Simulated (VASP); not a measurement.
# LiMgOF (P4/nmm) in VASP: single point with PBE

Aim: the single point of LiMgOF with PBE.

Program: VASP 6.6.1. These are calculated values, not measurements. Logs are shortened: lines on timing, memory, paths and dates and some standing lists are left out, and cuts for length are marked.

## (1) The cell of the first run

Symmetry: P4/nmm, No. 129, tetragonal system. Conventional cell: a = 2.942 Å, b = 2.942 Å, c = 8.314 Å, α = 90.00°, β = 90.00°, γ = 90.00°. Within 2.7 Å of Li (site symmetry 4mm) lie 5 F at 2.01 to 2.08 Å and 1 O at 2.04 Å. Within 2.7 Å of F (site symmetry 4mm) lie 5 Li at 2.01 to 2.08 Å and 1 Mg at 2.12 Å. Mg (site symmetry 4mm) has 5 O at 2.08 to 2.15 Å and 1 F at 2.12 Å within 2.8 Å. O (site symmetry 4mm) has 1 Li at 2.04 Å and 5 Mg at 2.08 to 2.15 Å within 2.7 Å.

## (2) Single point, PBE

Contents of INCAR:

```
PREC     = Accurate       # precision mode
ENCUT    = 650            # plane-wave cutoff, eV
EDIFF    = 1E-6           # SCF threshold, eV
ISMEAR   = 0              # smearing method
SIGMA    = 0.05           # smearing width, eV
LREAL    = F              # projectors in reciprocal space
LASPH    = T              # aspherical terms in the spheres
NELM     = 120            # most SCF steps
ALGO     = Normal         # electronic algorithm
ISIF     = 2              # what is computed and relaxed
LWAVE    = F              # write WAVECAR
LCHARG   = T              # write CHGCAR
GGA      = PE             # functional
LELF     = T              # ELF
LVHAR    = T            
NBANDS   = 28             # bands
GGA_COMPAT= F
```

Contents of KPOINTS:

```
Automatic mesh
0
Gamma
  8 8 4
```

Contents of POSCAR:

```
LiMgOF
1.0
    2.9422714537      0.0000000000      0.0000000000
    0.0000000000      2.9422714537      0.0000000000
    0.0000000000      0.0000000000      8.3141486553
Li F Mg O
2 2 2 2
Direct
    0.0000000000      0.0000000000     -0.0091195484
    0.5000000000      0.5000000000      0.2394183294
    0.5000000000      0.5000000000     -0.0024724648
    0.0000000000      0.0000000000      0.2328073587
    0.0000000000      0.0000000000      0.4879766573
    0.5000000000      0.5000000000      0.7423127638
    0.5000000000      0.5000000000      0.4842363464
    0.0000000000      0.0000000000      0.7460804399
```

Potentials or basis: VASP PAW PBE potentials, release 64 (Li_sv, F, Mg, O).

Command:

```sh
$ cat potpaw_PBE.64/Li_sv/POTCAR potpaw_PBE.64/F/POTCAR potpaw_PBE.64/Mg/POTCAR potpaw_PBE.64/O/POTCAR > POTCAR
$ mpirun -np 1 vasp_std > vasp.out
```

OUTCAR:

```text
PREC = Accurate
   ENCUT = 650
   EDIFF = 1E-6
   ISMEAR = 0
   LREAL = F
   LASPH = T
   NELM = 120
   ISIF = 2
   GGA = PE

 ion  position               nearest neighbor table
   1  0.000  0.000  0.991-   4 2.01   8 2.04   3 2.08   3 2.08   3 2.08   3 2.08   6 2.93   6 2.93
                             6 2.93   6 2.93
   2  0.500  0.500  0.239-   3 2.01   7 2.04   4 2.08   4 2.08   4 2.08   4 2.08   5 2.93   5 2.93
                             5 2.93   5 2.93
   3  0.500  0.500  0.998-   2 2.01   1 2.08   1 2.08   1 2.08   1 2.08   6 2.12
   4  0.000  0.000  0.233-   1 2.01   2 2.08   2 2.08   2 2.08   2 2.08   5 2.12
   5  0.000  0.000  0.488-   7 2.08   7 2.08   7 2.08   7 2.08   4 2.12   8 2.15   2 2.93   2 2.93
                             2 2.93   2 2.93   6 2.97   6 2.97   6 2.97   6 2.97
   6  0.500  0.500  0.742-   8 2.08   8 2.08   8 2.08   8 2.08   3 2.12   7 2.15   1 2.93   1 2.93
                             1 2.93   1 2.93   5 2.97   5 2.97   5 2.97   5 2.97
   7  0.500  0.500  0.484-   2 2.04   5 2.08   5 2.08   5 2.08   5 2.08   6 2.15
   8  0.000  0.000  0.746-   1 2.04   6 2.08   6 2.08   6 2.08   6 2.08   5 2.15

  LATTYP: Found a simple tetragonal cell.
 ALAT       =     2.9422714537
 C/A-ratio  =     2.8257585291

  Lattice vectors:

 A1 = (   2.9422714537,   0.0000000000,   0.0000000000)
 A2 = (   0.0000000000,   2.9422714537,   0.0000000000)
 A3 = (   0.0000000000,   0.0000000000,   8.3141486553)

Analysis of symmetry for initial positions (statically):
=====================================================================
 Subroutine PRICEL returns:
 Original cell was already a primitive cell.

 Routine SETGRP: Setting up the symmetry group for a
 simple tetragonal supercell.

 Subroutine GETGRP returns: Found  8 space group operations
 (whereof  8 operations were pure point group operations)
 out of a pool of 16 trial point group operations.

The static configuration has the point symmetry C_4v.

Analysis of symmetry for dynamics (positions and initial velocities):
=====================================================================
 Subroutine PRICEL returns:
 Original cell was already a primitive cell.

 Routine SETGRP: Setting up the symmetry group for a
 simple tetragonal supercell.

 Subroutine GETGRP returns: Found  8 space group operations
 (whereof  8 operations were pure point group operations)
 out of a pool of 16 trial point group operations.

The dynamic configuration has the point symmetry C_4v.

 Subroutine INISYM returns: Found  8 space group operations
 (whereof  8 operations are pure point group operations),
 and found     1 'primitive' translations

----------------------------------------------------------------------------------------

                                     Primitive cell

  volume of cell :      71.9753

  direct lattice vectors                    reciprocal lattice vectors
     2.942271454  0.000000000  0.000000000     0.339873467  0.000000000  0.000000000
     0.000000000  2.942271454  0.000000000     0.000000000  0.339873467  0.000000000
     0.000000000  0.000000000  8.314148655     0.000000000  0.000000000  0.120276897

  length of vectors
     2.942271454  2.942271454  8.314148655     0.339873467  0.339873467  0.120276897

  position of ions in fractional coordinates (direct lattice)
     0.000000000  0.000000000  0.990880452
     0.500000000  0.500000000  0.239418329
     0.500000000  0.500000000  0.997527535
     0.000000000  0.000000000  0.232807359
     0.000000000  0.000000000  0.487976657
     0.500000000  0.500000000  0.742312764
     0.500000000  0.500000000  0.484236346
     0.000000000  0.000000000  0.746080440

  ion indices of the primitive-cell ions
   primitive index   ion index
                 1           1
                 2           2
                 3           3
                 4           4
                 5           5
                 6           6
                 7           7
                 8           8

----------------------------------------------------------------------------------------

 KPOINTS: Automatic mesh

Automatic generation of k-mesh.
 Grid dimensions read from file:
 generate k-points for:    8    8    4

 Generating k-lattice:

  Cartesian coordinates                     Fractional coordinates (reciprocal lattice)
     0.042484183  0.000000000  0.000000000     0.125000000  0.000000000  0.000000000
     0.000000000  0.042484183  0.000000000     0.000000000  0.125000000  0.000000000
     0.000000000  0.000000000  0.030069224     0.000000000  0.000000000  0.250000000

  Length of vectors
     0.042484183  0.042484183  0.030069224

  Shift w.r.t. Gamma in fractional coordinates (k-lattice)
     0.000000000  0.000000000  0.000000000

 Subroutine IBZKPT returns following result:
 ===========================================

 Found     45 irreducible k-points:

 Following reciprocal coordinates:
            Coordinates               Weight
  0.000000  0.000000  0.000000      1.000000
  0.125000  0.000000  0.000000      4.000000
  0.250000  0.000000  0.000000      4.000000
  0.375000  0.000000  0.000000      4.000000
  0.500000  0.000000  0.000000      2.000000
  0.125000  0.125000  0.000000      4.000000
[... 16 lines left out ...]
  0.375000  0.125000  0.250000     16.000000
  0.500000  0.125000  0.250000      8.000000
 [... further k-points ...]
   k-points           NKPTS =     45   k-points in BZ     NKDIM =     45   number of bands    NBANDS=     28
   number of dos      NEDOS =    301   number of ions     NIONS =      8
   total plane-waves  NPLWV =  40320
   dimension x,y,z NGX =    24 NGY =   24 NGZ =   70
   dimension x,y,z NGXF=    48 NGYF=   48 NGZF=  140
   ions per type =               2   2   2   2
   NGX,Y,Z   is equivalent  to a cutoff of  13.56, 13.56, 14.00 a.u.
   NGXF,Y,Z  is equivalent  to a cutoff of  27.12, 27.12, 27.99 a.u.
 SYSTEM =  unknown system
   PREC   = accura    normal or accurate (medium, high low for compatibility)
   ISTART =      0    job   : 0-new  1-cont  2-samecut
   ICHARG =      2    charge: 1-file 2-atom 10-const
   ISPIN  =      1    spin polarized calculation?
   LNONCOLLINEAR =      F non collinear calculations
   LSORBIT =      F    spin-orbit coupling
   LASPH  =      T    aspherical Exc in radial PAW
   ENCUT  =  650.0 eV  47.77 Ry    6.91 a.u.   6.12  6.12 17.28*2*pi/ulx,y,z
   NELM   =    120;   NELMIN=  2; NELMDL= -5     # of ELM steps
   EDIFF  = 0.1E-05   stopping-criterion for ELM
   LREAL  =      F    real-space projection
   EDIFFG = 0.1E-04   stopping-criterion for IOM
   NSW    =      0    number of steps for IOM
   IBRION =     -1    ionic relax: 0-MD 1-quasi-New 2-CG
   NFREE  =      0    steps in history (QN), initial steepest desc. (CG)
   ISIF   =      2    stress and relaxation
   ISYM   =      2    0-nonsym 1-usesym 2-fastsym
   POTIM  = 0.5000    time-step for ionic-motion
   TEBEG  =    0.0;   TEEND  =   0.0 temperature during run
   PSTRESS=    0.0 pullay stress
   NELECT =      36.0000    total number of electrons
   NUPDOWN=      -1.0000    fix difference up-down
   EMIN   =  10.00;   EMAX   =-10.00  energy-range for DOS
   EFERMI =   0.00;   METHOD = LEGACY
   ISMEAR =     0;   SIGMA  =   0.05  broadening in eV -4-tet -1-fermi 0-gaus
   EFERMI_NEDOS =   21; number of points for ismear=-14 and -15
   IALGO  =     38    algorithm
   IMIX   =      4    mixing-type and parameters
     AMIX     =   0.40;   BMIX     =  1.00
     AMIX_MAG =   1.60;   BMIX_MAG =  1.00
  volume/ion in A,a.u.               =       9.00        60.71
  Fermi-wavevector in a.u.,A,eV,Ry     =   1.299515  2.455727 22.976687  1.688739
  Thomas-Fermi vector in A             =   2.430774
   LORBIT       =      0    0 simple, 1 ext, 2 COOP (PROOUT), +10 PAW based schemes
   GGA     = PE    functional components
   LHFCALC =     F    Hartree Fock is set to
   AEXX    =    0.0000 exact exchange contribution
   IVDW    =     0    specifies the selected vdW correction
   LEPSILON=     F    determine dielectric tensor
   LRPA    =     F    only Hartree local field effects (RPA)
 non-spin polarized calculation
 Gauss-broadening in eV      SIGMA  =   0.05
  energy-cutoff  :      650.00
  volume of cell :       71.98
 maximum number of plane-waves:      2752
   NGX = 13   NGY = 13   NGZ = 35

 number of electron      35.9999974 magnetization

 Free energy of the ion-electron system (eV)
  ---------------------------------------------------
  ext. energy  EPLUGINS =         0.00000000
  ---------------------------------------------------
  free energy    TOTEN  =       -42.91150240 eV

  energy without entropy =      -42.91150240  energy(sigma->0) =      -42.91150240

 E-fermi :   2.4454     XC(G=0): -10.4280

 val. band max:        2.1539438808   @ k =   0.0000   0.0000   0.0000
 cond. band min:       7.4461916750   @ k =   0.0000   0.0000   0.0000
 fundamental gap:      5.2922477942
 Fermi energy:         2.4454429442

 k-point     1 :       0.0000    0.0000    0.0000
  band No.  band energies     occupation
      1     -41.3085      2.00000
      2     -41.2815      2.00000
      3     -20.3939      2.00000
      4     -20.0523      2.00000
      5     -14.3846      2.00000
      6     -13.6351      2.00000
[... 20 lines left out ...]
     27      18.1199      0.00000
     28      18.4182      0.00000

 k-point     2 :       0.1250    0.0000    0.0000
  band No.  band energies     occupation
      1     -41.3055      2.00000
      2     -41.2804      2.00000
      3     -20.3662      2.00000
      4     -20.0489      2.00000
      5     -14.2889      2.00000
      6     -13.5855      2.00000
[... 20 lines left out ...]
     27      18.0633      0.00000
     28      18.3642      0.00000

 k-point     3 :       0.2500    0.0000    0.0000
  band No.  band energies     occupation
      1     -41.2976      2.00000
      2     -41.2784      2.00000
      3     -20.2925      2.00000
      4     -20.0466      2.00000
      5     -14.0346      2.00000
      6     -13.4740      2.00000
[... 20 lines left out ...]
     27      16.8817      0.00000
     28      18.1509      0.00000

 k-point     4 :       0.3750    0.0000    0.0000
  band No.  band energies     occupation
      1     -41.2883      2.00000
      2     -41.2779      2.00000
      3     -20.1985      2.00000
      4     -20.0638      2.00000
      5     -13.7185      2.00000
      6     -13.4012      2.00000
[... 578 lines left out ...]
     27      16.5440      0.00000
     28      17.5459      0.00000

 k-point    23 :       0.3750    0.1250    0.2500
  band No.  band energies     occupation
      1     -41.2862      2.00000
      2     -41.2766      2.00000
      3     -20.1691      2.00000
      4     -20.0439      2.00000
      5     -13.6558      2.00000
      6     -13.3611      2.00000
[... 20 lines left out ...]
     27      16.2383      0.00000
     28      17.5125      0.00000

 k-point    24 :       0.5000    0.1250    0.2500
  band No.  band energies     occupation
      1     -41.2795      2.00000
      2     -41.2794      2.00000
      3     -20.0891      2.00000
      4     -20.0886      2.00000
      5     -13.4285      2.00000
      6     -13.4282      2.00000
[... 20 lines left out ...]
     27      16.8961      0.00000
     28      16.8962      0.00000

 [... further k-points ...]

------------------------ aborting loop because EDIFF is reached ----------------------------------------

  FORCE on cell =-STRESS in cart. coord.  units (eV):
  Direction    XX          YY          ZZ          XY          YZ          ZX
  --------------------------------------------------------------------------------------
  -------------------------------------------------------------------------------------
  Total        0.4530591      0.4530591      0.0419248      0.0000000      0.0000000      0.0000000
  in kB       10.0851460     10.0851460      0.9332501      0.0000000      0.0000000      0.0000000
  external PRESSURE =       7.0345140 kB  Pullay stress =       0.0000000 kB

 VOLUME and BASIS-vectors are now :
 -----------------------------------------------------------------------------
  energy-cutoff  :      650.00
  volume of cell :       71.98
      direct lattice vectors                 reciprocal lattice vectors
     2.942271454  0.000000000  0.000000000     0.339873467  0.000000000  0.000000000
     0.000000000  2.942271454  0.000000000     0.000000000  0.339873467  0.000000000
     0.000000000  0.000000000  8.314148655     0.000000000  0.000000000  0.120276897

 POSITION                                       TOTAL-FORCE (eV/Angst)
 -----------------------------------------------------------------------------------
      0.00000      0.00000      8.23833         0.000000      0.000000      0.004819
      1.47114      1.47114      1.99056         0.000000     -0.000000     -0.004733
      1.47114      1.47114      8.29359         0.000000      0.000000     -0.021564
      0.00000      0.00000      1.93559        -0.000000      0.000000      0.020562
      0.00000      0.00000      4.05711         0.000000      0.000000      0.002829
      1.47114      1.47114      6.17170         0.000000      0.000000     -0.001340
      1.47114      1.47114      4.02601         0.000000      0.000000      0.007218
      0.00000      0.00000      6.20302         0.000000      0.000000     -0.007792
 -----------------------------------------------------------------------------------
    total drift:                                0.000000     -0.000000     -0.000801

  FREE ENERGIE OF THE ION-ELECTRON SYSTEM (eV)
  ---------------------------------------------------
  free  energy   TOTEN  =       -42.9115023979 eV

  energy  without entropy=      -42.9115023979  energy(sigma->0) =      -42.91150240
```

Wall time 95 s (1 thread of Intel Xeon 8481C, shared host); peak memory 0.27 GiB.

Results:

```yaml
Free_energy: -42.9115 eV
Pressure: 0.7 GPa
Largest_force: 0.022 eV/Å
Band_gap_on_the_k_mesh: 5.29 eV
```

Forces on the atoms (eV/Å):
```
Li   0.000  0.000  0.005
Li   0.000  0.000 -0.005
F    0.000  0.000 -0.022
F    0.000  0.000  0.021
Mg   0.000  0.000  0.003
Mg   0.000  0.000 -0.001
O    0.000  0.000  0.007
O    0.000  0.000 -0.008
```

Levels at points of the mesh, in eV from the valence-band top:
| k point | band 15 | band 16 | band 17 | band 18 | band 19 | band 20 | band 21 | band 22 |
| --- | --- | --- | --- | --- | --- | --- | --- | --- |
| (0.00, 0.00, 0.00) | -0.61 | -0.60 | 0.00 | 0.00 | 5.29 | 8.15 | 8.39 | 10.35 |
| (0.50, 0.00, 0.00) | -0.88 | -0.88 | -0.28 | -0.28 | 7.82 | 7.82 | 9.44 | 9.44 |
| (0.50, 0.50, 0.00) | -1.76 | -1.76 | -0.92 | -0.92 | 10.09 | 10.09 | 10.85 | 10.85 |
| (0.00, 0.00, 0.50) | -0.60 | -0.60 | 0.00 | 0.00 | 5.81 | 6.68 | 9.88 | 10.40 |
| (0.50, 0.00, 0.50) | -0.98 | -0.98 | -0.28 | -0.28 | 8.12 | 8.12 | 9.04 | 9.04 |
| (0.50, 0.50, 0.50) | -1.83 | -1.83 | -0.91 | -0.91 | 10.04 | 10.04 | 10.81 | 10.81 |
